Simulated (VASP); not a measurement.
The system is SnSe2.

```
Sn Se
1.0
     3.81100    0.00000    0.00000
    -1.90550    3.30042    0.00000
     0.00000    0.00000    6.13600
Sn Se
1 2
Direct
  0.00000 0.00000 0.00000
  0.66667 0.33333 0.75100
  0.33333 0.66667 0.24900
```

- Program: VASP 6.6.1
- Task: relaxation of cell and atoms
- Functional: revPBE
- Potentials or basis: VASP PAW PBE potentials, release 64 (Sn_d, Se)
- Cutoff: 600 eV
- k mesh: 8 × 8 × 5
- Occupations: fermi-dirac, width 0.05 eV
- Spin: no spin polarisation

At the start: pressure 7.0 GPa; volume 25.73 Å³/atom.

Question: Where does the relaxation end?

Answer: Over 45 steps the energy falls by 82.8 meV/atom and the volume is 36.55 Å³/atom (+42.1 %); space group P-3m1 (No. 164, to 0.1 Å) before and after.

The path:
| step | energy change (eV) | largest force (eV/Å) | pressure (GPa) | volume (Å³) |
| --- | --- | --- | --- | --- |
| 1 | 0.0000 | 0.8327 | 6.96 | 77.18 |
| 3 | -0.1598 | 0.2007 | 0.11 | 84.29 |
| 5 | -0.1643 | 0.1738 | 0.20 | 84.54 |
| 7 | -0.1963 | 0.0719 | 0.17 | 88.13 |
| 9 | -0.2009 | 0.6260 | 1.75 | 102.49 |
| 11 | -0.2069 | 0.5848 | 1.55 | 103.68 |
| 13 | -0.2248 | 0.4212 | 0.78 | 109.07 |
| 15 | -0.2309 | 0.2016 | -0.21 | 118.85 |
| 17 | -0.2414 | 0.1228 | -0.09 | 117.94 |
| 19 | -0.2459 | 0.0262 | 0.04 | 116.88 |
| 21 | -0.2459 | 0.0094 | 0.00 | 116.95 |
| 23 | -0.2459 | 0.0063 | -0.02 | 116.97 |
| 25 | -0.2460 | 0.0119 | -0.06 | 116.86 |
| 27 | -0.2461 | 0.0199 | -0.04 | 116.68 |
| 29 | -0.2462 | 0.0553 | 0.11 | 115.85 |
| 31 | -0.2462 | 0.0458 | 0.08 | 116.03 |
| 33 | -0.2464 | 0.0454 | 0.08 | 115.68 |
| 35 | -0.2469 | 0.0451 | 0.14 | 114.26 |
| 37 | -0.2475 | 0.0373 | 0.19 | 112.24 |
| 39 | -0.2479 | 0.0549 | -0.15 | 110.95 |
| 41 | -0.2481 | 0.0243 | -0.06 | 111.19 |
| 43 | -0.2484 | 0.0054 | -0.09 | 109.69 |
| 45 | -0.2485 | 0.0099 | -0.01 | 109.65 |

Final structure:
```
Sn Se
1.0
     3.90452    0.00000    0.00000
    -1.95226    3.38141    0.00000
     0.00000    0.00000    8.30509
Sn Se
1 2
Direct
  0.00000 0.00000 0.00000
  0.66667 0.33333 0.80796
  0.33333 0.66667 0.19204
```

Caveat: the volume moved by over 15 % at a fixed basis, so the end points are rough; the PAW data sets were made with another functional, which shifts forces and pressure a little; this functional lacks dispersion, which binds layers or chains, so the pressure and a relaxed spacing across them are unreliable.

The revPBE cell relaxation behind this (3 atoms in its input) needed 14 min on one MPI rank of Intel Xeon 6975P-C (Granite Rapids). The command was `mpirun -np 1 vasp_std > vasp.out`. The host was shared with other jobs.
